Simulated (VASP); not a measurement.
A run of VASP 6.6.1 is set up as follows.

Contents of INCAR:

```
SYSTEM = C4N
ALGO     = Normal         ! electronic algorithm
EDIFF    = 1E-6           ! SCF threshold, eV
ENCUT    = 600            ! plane-wave cutoff, eV
GGA      = PE             ! functional
GGA_COMPAT= .False.      
ISIF     = 2              ! what is computed and relaxed
ISMEAR   = 0              ! smearing method
LASPH    = .True.         ! aspherical terms in the spheres
LCHARG   = .False.        ! write CHGCAR
LREAL    = .False.        ! projectors in reciprocal space
LWAVE    = .False.        ! write WAVECAR
NBANDS   = 18             ! bands
NELM     = 120            ! most SCF steps
PREC     = Accurate       ! precision mode
SIGMA    = 0.1            ! smearing width, eV
```

The input KPOINTS:

```
k-points
0
Gamma
  12 12 12
  0 0 0
```

The input POSCAR:

```
C4N
1.0
   -2.1162332947      2.1162332947      2.1162332947
    2.1162332947     -2.1162332947      2.1162332947
    2.1162332947      2.1162332947     -2.1162332947
C N
4 1
Direct
    0.0000000000      0.6042971159      0.0000000000
    0.3957028841      0.3957028841      0.3957028841
    0.0000000000      0.0000000000      0.6042971159
    0.6042971159      0.0000000000      0.0000000000
    0.0000000000      0.0000000000      0.0000000000
```

Potentials or basis: VASP PAW PBE potentials, release 64 (C, N).

The run is started by

```bash
$ cat potpaw_PBE.64/C/POTCAR potpaw_PBE.64/N/POTCAR > POTCAR
$ mpirun -np 1 vasp_std > vasp.out
```

Question: Predict the largest force.

Answer: 0.061 eV/Å.

Question: Predict the band gap on the k mesh.

Answer: Zero (an odd number of electrons rules out a gap without spin polarisation).

Question: Estimate the pressure.

Answer: 0.1 GPa.

Forces on the atoms (eV/Å):
```
C   -0.035  0.035 -0.035
C    0.035  0.035  0.035
C   -0.035 -0.035  0.035
C    0.035 -0.035 -0.035
N    0.000  0.000  0.000
```

Caveat: this functional lacks dispersion, which holds the molecules together, so the pressure and a relaxed volume are unreliable; an odd number of electrons without spin polarisation forces a metal; a magnetic or distorted state may lie lower.

The PBE single point behind this (5 atoms in its input) took 58 s (wall time) on one MPI rank of Intel Xeon (Emerald Rapids). The host was shared with other jobs, which can slow a run.
